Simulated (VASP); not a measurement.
# Mg2Si (Fm-3m) in VASP: elastic constants with LDA

Aim: the elastic constants of Mg2Si with LDA.

All numbers are computed with VASP 6.6.1; they aren't measurements. Logs are shortened: lines on timing, memory, paths and dates and some standing lists are left out, and cuts for length are marked.

## (1) The cell of the first run

Symmetry: Fm-3m, No. 225, cubic system. Conventional cell: a = 6.260 Å, b = 6.260 Å, c = 6.260 Å, α = 90.00°, β = 90.00°, γ = 90.00°. Within 3.6 Å of Mg (site symmetry -43m) lie 4 Si at 2.71 Å and 6 Mg at 3.13 Å. Within 3.6 Å of Si (site symmetry m-3m) lie 8 Mg at 2.71 Å.

## (2) Elastic constants, LDA

INCAR

```
ALGO     = Normal         # electronic algorithm
EDIFF    = 1E-8           # SCF threshold, eV
ENCUT    = 600            # plane-wave cutoff, eV
GGA_COMPAT= F            
IBRION   = 6              # ionic algorithm
ISIF     = 3              # what is computed and relaxed
ISMEAR   = -1             # smearing method
LASPH    = T              # aspherical terms in the spheres
LCHARG   = F              # write CHGCAR
LREAL    = F              # projectors in reciprocal space
LWAVE    = F              # write WAVECAR
NBANDS   = 11             # bands
NELM     = 120            # most SCF steps
NFREE    = 2            
NSW      = 1              # ionic steps
POTIM    = 0.015          # step
PREC     = Accurate       # precision mode
SIGMA    = 0.1            # smearing width, eV
```

KPOINTS

```
k-points
0
Gamma
  12 12 12
```

POSCAR

```
Mg2Si
1.0
    0.0000000000      3.1300853158      3.1300853158
    3.1300853158      0.0000000000      3.1300853158
    3.1300853158      3.1300853158      0.0000000000
Mg Si
2 1
Direct
    0.2500000000      0.2500000000      0.2500000000
    0.7500000000      0.7500000000      0.7500000000
    0.0000000000      0.0000000000      0.0000000000
```

Potentials or basis: VASP PAW LDA potentials, release 64 (Mg, Si).

The run is started by

```console
> cat potpaw_LDA.64/Mg/POTCAR potpaw_LDA.64/Si/POTCAR > POTCAR
> mpirun -np 1 vasp_std > vasp.out
```

OUTCAR:

```text
EDIFF = 1E-8
   ENCUT = 600
   IBRION = 6
   ISIF = 3
   ISMEAR = -1
   LASPH = T
   LREAL = F
   NELM = 120
   NFREE = 2
   NSW = 1
   POTIM = 0.015
   PREC = Accurate

 ion  position               nearest neighbor table
   1  0.250  0.250  0.250-   3 2.71   3 2.71   3 2.71   3 2.71   2 3.13   2 3.13   2 3.13   2 3.13
                             2 3.13   2 3.13
   2  0.750  0.750  0.750-   3 2.71   3 2.71   3 2.71   3 2.71   1 3.13   1 3.13   1 3.13   1 3.13
                             1 3.13   1 3.13
   3  0.000  0.000  0.000-   2 2.71   2 2.71   2 2.71   1 2.71   1 2.71   1 2.71   2 2.71   1 2.71

  LATTYP: Found a face centered cubic cell.
 ALAT       =     6.2601706316

  Lattice vectors:

 A1 = (   0.0000000000,   3.1300853158,   3.1300853158)
 A2 = (   3.1300853158,   0.0000000000,   3.1300853158)
 A3 = (   3.1300853158,   3.1300853158,   0.0000000000)

Analysis of symmetry for initial positions (statically):
=====================================================================
 Subroutine PRICEL returns:
 Original cell was already a primitive cell.

 Routine SETGRP: Setting up the symmetry group for a
 face centered cubic supercell.

 Subroutine GETGRP returns: Found 48 space group operations
 (whereof 48 operations were pure point group operations)
 out of a pool of 48 trial point group operations.

The static configuration has the point symmetry O_h .

Analysis of symmetry for dynamics (positions and initial velocities):
=====================================================================
 Subroutine PRICEL returns:
 Original cell was already a primitive cell.

 Routine SETGRP: Setting up the symmetry group for a
 face centered cubic supercell.

 Subroutine GETGRP returns: Found 48 space group operations
 (whereof 48 operations were pure point group operations)
 out of a pool of 48 trial point group operations.

The dynamic configuration has the point symmetry O_h .

 Subroutine INISYM returns: Found 48 space group operations
 (whereof 48 operations are pure point group operations),
 and found     1 'primitive' translations

----------------------------------------------------------------------------------------

                                     Primitive cell

  volume of cell :      61.3336

  direct lattice vectors                    reciprocal lattice vectors
     0.000000000  3.130085316  3.130085316    -0.159740055  0.159740055  0.159740055
     3.130085316  0.000000000  3.130085316     0.159740055 -0.159740055  0.159740055
     3.130085316  3.130085316  0.000000000     0.159740055  0.159740055 -0.159740055

  length of vectors
     4.426609105  4.426609105  4.426609105     0.276677891  0.276677891  0.276677891

  position of ions in fractional coordinates (direct lattice)
     0.250000000  0.250000000  0.250000000
     0.750000000  0.750000000  0.750000000
     0.000000000  0.000000000  0.000000000

  ion indices of the primitive-cell ions
   primitive index   ion index
                 1           1
                 2           2
                 3           3

----------------------------------------------------------------------------------------

 KPOINTS: k-points

Automatic generation of k-mesh.
 Grid dimensions read from file:
 generate k-points for:   12   12   12

 Generating k-lattice:

  Cartesian coordinates                     Fractional coordinates (reciprocal lattice)
    -0.013311671  0.013311671  0.013311671     0.083333333  0.000000000  0.000000000
     0.013311671 -0.013311671  0.013311671     0.000000000  0.083333333  0.000000000
     0.013311671  0.013311671 -0.013311671     0.000000000  0.000000000  0.083333333

  Length of vectors
     0.023056491  0.023056491  0.023056491

  Shift w.r.t. Gamma in fractional coordinates (k-lattice)
     0.000000000  0.000000000  0.000000000

[... 77 lines left out ...]
   AEXX    =    0.0000 exact exchange contribution
   IVDW    =     0    specifies the selected vdW correction
   LEPSILON=     F    determine dielectric tensor
   LRPA    =     F    only Hartree local field effects (RPA)
 finite differences with symmetry
 non-spin polarized calculation
  energy-cutoff  :      600.00
  volume of cell :       61.33
 maximum number of plane-waves:      2085
   NGX = 17   NGY = 17   NGZ = 17

--------------------------------------- Ionic step        1  -------------------------------------------

 number of electron       8.0000000 magnetization

 Free energy of the ion-electron system (eV)
  ---------------------------------------------------
  ext. energy  EPLUGINS =         0.00000000
  ---------------------------------------------------
  free energy    TOTEN  =       -10.13551645 eV

  energy without entropy =      -10.12959820  energy(sigma->0) =      -10.13255733

------------------------ aborting loop because EDIFF is reached ----------------------------------------

  FORCE on cell =-STRESS in cart. coord.  units (eV):
  Direction    XX          YY          ZZ          XY          YZ          ZX
  --------------------------------------------------------------------------------------
  -------------------------------------------------------------------------------------
  Total       -0.1113135     -0.1113135     -0.1113135      0.0000000     -0.0000000      0.0000000
  in kB       -2.9077680     -2.9077680     -2.9077680      0.0000000     -0.0000000      0.0000000
  external PRESSURE =      -2.9077680 kB  Pullay stress =       0.0000000 kB
[... 92 lines left out ...]
  FREE ENERGIE OF THE ION-ELECTRON SYSTEM (eV)
  ---------------------------------------------------
  free  energy   TOTEN  =       -10.1318279178 eV

  energy  without entropy=      -10.1257426615  energy(sigma->0) =      -10.12878529

[... ionic steps 4 to 14 ...]

--------------------------------------- Ionic step       15  -------------------------------------------

 number of electron       8.0000000 magnetization

------------------------ aborting loop because EDIFF is reached ----------------------------------------
[... 69 lines left out ...]
--------------------------------------- Ionic step       17  -------------------------------------------

 number of electron       8.0000000 magnetization

 Free energy of the ion-electron system (eV)
  ---------------------------------------------------
  ext. energy  EPLUGINS =         0.00000000
  ---------------------------------------------------
  free energy    TOTEN  =       -10.13490465 eV

  energy without entropy =      -10.12898545  energy(sigma->0) =      -10.13194505

 E-fermi :   3.8687     XC(G=0):  -9.1327

 val. band max:        3.8682780640   @ k =   0.0000   0.5000   0.5000
 cond. band min:       4.0396776899   @ k =   0.5000   0.4167   0.0000
 fundamental gap:      0.1713996259
 Fermi energy:         3.8686940093

 k-point     1 :       0.0000    0.0000    0.0000
  band No.  band energies     occupation
      1      -5.5573      2.00000
      2       3.7504      1.53106
      3       3.7504      1.53106
      4       3.7508      1.52941
      5       5.7572      0.00000
      6       6.3213      0.00000
      7       6.3216      0.00000
      8       6.3216      0.00000
      9       9.4424      0.00000
     10       9.4428      0.00000
     11      10.4045      0.00000
[... 309 lines left out ...]
 k-point    24 :      -0.4167    0.1667    0.0000
  band No.  band energies     occupation
      1      -3.9023      2.00000
      2      -0.8931      2.00000
      3       1.5819      2.00000
      4       2.7193      1.99998
      5       5.3368      0.00000
      6       6.8640      0.00000
      7       7.1187      0.00000
      8       9.4212      0.00000
      9      10.2917      0.00000
     10      10.6482      0.00000
     11      11.5134      0.00000

 [... further k-points ...]

------------------------ aborting loop because EDIFF is reached ----------------------------------------

  FORCE on cell =-STRESS in cart. coord.  units (eV):
  Direction    XX          YY          ZZ          XY          YZ          ZX
  --------------------------------------------------------------------------------------
  -------------------------------------------------------------------------------------
  Total       -0.1108306     -0.1094425     -0.1094425      0.0000000      0.0000000      0.0000000
  in kB       -2.8951554     -2.8588948     -2.8588948      0.0000000      0.0000000      0.0000000
  external PRESSURE =      -2.8709816 kB  Pullay stress =       0.0000000 kB
[... 18 lines left out ...]
  FREE ENERGIE OF THE ION-ELECTRON SYSTEM (eV)
  ---------------------------------------------------
  free  energy   TOTEN  =       -10.1349046537 eV

  energy  without entropy=      -10.1289854494  energy(sigma->0) =      -10.13194505

 INTERNAL STRAIN TENSORS FROM STRAINED CELLS
 ============================================

 INTERNAL STRAIN TENSOR FOR ION    1 for displacements in x,y,z  (eV/Angst):
          X           Y           Z          XY          YZ          ZX
  --------------------------------------------------------------------------------
  x    -0.00000     0.00000     0.00000     0.00000    -2.11653    -0.00000
  y    -0.00000     0.00000     0.00000     0.00000    -0.00000    -2.11673
  z     0.00000     0.00000     0.00000    -2.11672    -0.00000     0.00000

 INTERNAL STRAIN TENSORS FROM DISPLACED ATOMS
 ============================================

 INTERNAL STRAIN TENSOR FOR ION    1 for displacements in x,y,z  (eV/Angst):
          X           Y           Z          XY          YZ          ZX
  --------------------------------------------------------------------------------
  x     0.00000     0.00000     0.00000     0.00000    -2.10744     0.00000
  y     0.00000    -0.00000     0.00000     0.00000     0.00000    -2.10744
  z     0.00000     0.00000    -0.00000    -2.10744     0.00000     0.00000

 INTERNAL STRAIN TENSOR FOR ION    3 for displacements in x,y,z  (eV/Angst):
          X           Y           Z          XY          YZ          ZX
  --------------------------------------------------------------------------------
  x     0.00000     0.00000     0.00000     0.00000     0.00000     0.00000
  y     0.00000     0.00000     0.00000     0.00000     0.00000     0.00000
  z     0.00000     0.00000     0.00000     0.00000     0.00000     0.00000

 Eigenvectors and eigenvalues of the dynamical matrix
 ----------------------------------------------------

   1 f  =    8.639664 THz    54.284608 2PiTHz  288.188160 cm-1    35.730762 meV
             X         Y         Z           dx          dy          dz
      1.565043  1.565043  1.565043    -0.427871    0.000896    0.000178
      4.695128  4.695128  4.695128    -0.427871    0.000896    0.000178
      0.000000  0.000000  0.000000     0.796146   -0.001667   -0.000332
[... 43 lines left out ...]
   9 f/i=    0.000372 THz     0.002337 2PiTHz    0.012406 cm-1     0.001538 meV
             X         Y         Z           dx          dy          dz
      1.565043  1.565043  1.565043    -0.020558   -0.065234   -0.558791
      4.695128  4.695128  4.695128    -0.020558   -0.065234   -0.558791
      0.000000  0.000000  0.000000    -0.022097   -0.070117   -0.600620

--------------------------------------------------------------------------------------------------------

 ELASTIC MODULI CONTR FROM IONIC RELAXATION (kBar)
 Direction    XX          YY          ZZ          XY          YZ          ZX
 --------------------------------------------------------------------------------
 XX          -0.0000      0.0000      0.0000      0.0000      0.0000      0.0000
 YY           0.0000     -0.0000      0.0000      0.0000     -0.0000     -0.0000
 ZZ           0.0000      0.0000     -0.0000     -0.0000     -0.0000      0.0000
 XY           0.0000      0.0000     -0.0000    -37.8536     -0.0000      0.0000
 YZ           0.0000     -0.0000     -0.0000     -0.0000    -37.8536     -0.0000
 ZX           0.0000     -0.0000      0.0000      0.0000     -0.0000    -37.8536
 --------------------------------------------------------------------------------

 TOTAL ELASTIC MODULI (kBar)
 Direction    XX          YY          ZZ          XY          YZ          ZX
 --------------------------------------------------------------------------------
 XX        1222.8655    276.3707    276.3707      0.0000      0.0000      0.0000
 YY         276.3707   1222.8655    276.3707     -0.0000      0.0000     -0.0000
 ZZ         276.3707    276.3707   1222.8655      0.0000     -0.0000      0.0000
 XY           0.0000     -0.0000      0.0000    463.4174     -0.0000      0.0000
 YZ           0.0000      0.0000     -0.0000     -0.0000    463.4174     -0.0000
 ZX           0.0000     -0.0000      0.0000      0.0000     -0.0000    463.4174
 --------------------------------------------------------------------------------
```

Wall time 14 min (1 thread of Intel Xeon 6975P-C (Granite Rapids), shared host); peak memory 0.75 GiB.

Results:

* Elastic constants C11, C12, C44: 122, 27, 46 GPa
* Voigt bulk modulus: 59 GPa
* Highest phonon frequency at Γ, LO-TO splitting left out: 288 cm⁻¹

Phonon frequencies in cm⁻¹ (negative: imaginary):
```tsv
q point	frequencies
(0.000, 0.000, 0.000)	0 0 0 262 262 262 288 288 288
```

Elastic tensor in Voigt notation (GPa, in the Cartesian axes of the cell as first typed):
```
122  27  27   0   0   0
 27 122  27   0   0   0
 27  27 122   0   0   0
  0   0   0  46   0   0
  0   0   0   0  46   0
  0   0   0   0   0  46
```

Clamped-ion elastic tensor (GPa):
```
122  27  27   0   0   0
 27 122  27   0   0   0
 27  27 122   0   0   0
  0   0   0  50   0   0
  0   0   0   0  50   0
  0   0   0   0   0  50
```

Note on the elastic constants: the cell is under a tension of 0.29 GPa (a pressure of −0.29 GPa), the mean of the first three numbers on OUTCAR's first "in kB" line. VASP's IBRION = 6 tables leave the pressure out of the nine constants of the upper-left block (C11, C12, …, C33). This is a convention, and it matters only for a stressed cell: the moduli and the test of stability need the slopes of stress against strain, which include it. So 0.29 GPa was taken from those nine, and the others, such as C44, are unchanged. The table in the OUTCAR excerpt is as VASP printed it.
